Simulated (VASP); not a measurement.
Set up this calculation in VASP 6.6.1, as the native input.

```yaml
Task: relaxation of cell and atoms
Functional: PBEsol
Dispersion: D3(BJ)
Potentials_or_basis: VASP PAW PBE potentials, release 64 (Mg)
Cutoff: 600 eV
k_mesh: 20 × 20 × 20
Occupations: gaussian, width 0.1 eV
Spin: no spin polarisation
Target_pressure: 1e-06 GPa
Dipole_correction: no
Further_INCAR_settings: ALGO = Normal; EDIFF = 1e-07; IBRION = 2; EDIFFG = -0.004; NSW = 70; ISIF = 3
```

The structure of Mg lies in POSCAR:

```
Mg
1.0
   -1.6332568208      1.6332568208      1.6332568208
    1.6332568208     -1.6332568208      1.6332568208
    1.6332568208      1.6332568208     -1.6332568208
Mg
1
Direct
    0.0000000000      0.0000000000      0.0000000000
```

This isn't the form of Mg at room conditions, which is hcp.

These files were run (other wordings do the same):

INCAR

```
SYSTEM = Mg
  ALGO = Normal
  EDIFF = 1E-7
  EDIFFG = -0.004
  ENCUT = 600
  GGA = PS
  GGA_COMPAT = .FALSE.
  IBRION = 2
  ISIF = 3
  ISMEAR = 0
  IVDW = 12
  LASPH = .TRUE.
  LCHARG = .FALSE.
  LREAL = .FALSE.
  LWAVE = .FALSE.
  NELM = 120
  NELMIN = 4
  NSW = 70
  PREC = Accurate
  PSTRESS = 9.999999999999999e-06
  SIGMA = 0.1
```

KPOINTS

```
k-points
0
G
  20 20 20
  0 0 0
```

Potentials or basis: VASP PAW PBE potentials, release 64 (Mg).

The run is started by

```bash
$ cat potpaw_PBE.64/Mg/POTCAR > POTCAR
$ mpirun -np 1 vasp_std > vasp.out
```

It gave:

```json
{
 "Relaxed volume": "21.24 Å³/atom",
 "Relaxed cell": "a = 3.022 Å, b = 3.022 Å, c = 3.022 Å, α = 109.47°, β = 109.47°, γ = 109.47°",
 "Space group after relaxing (to 0.1 Å)": "Im-3m (No. 229)",
 "Energy change on relaxing (the run minimises the enthalpy)": "-123.7 meV/atom",
 "Ionic steps": "18",
 "Pressure after relaxing": "0.0 GPa",
 "Band gap on the k mesh": "zero (bands 1 and 2 overlap by 4.92 eV)",
 "Dispersion energy per atom": "-0.283 eV"
}
```

Caveat: the cell is relaxed towards a set pressure, so the run minimises the enthalpy, not the energy; the volume moved by over 15 % at a fixed basis, so the end points are rough; the PAW data sets were made with another functional, which shifts forces and pressure a little.

Wall time 80 s on 1 thread of Intel Xeon 8481C, with other jobs on the host, peak memory 0.17 GiB.
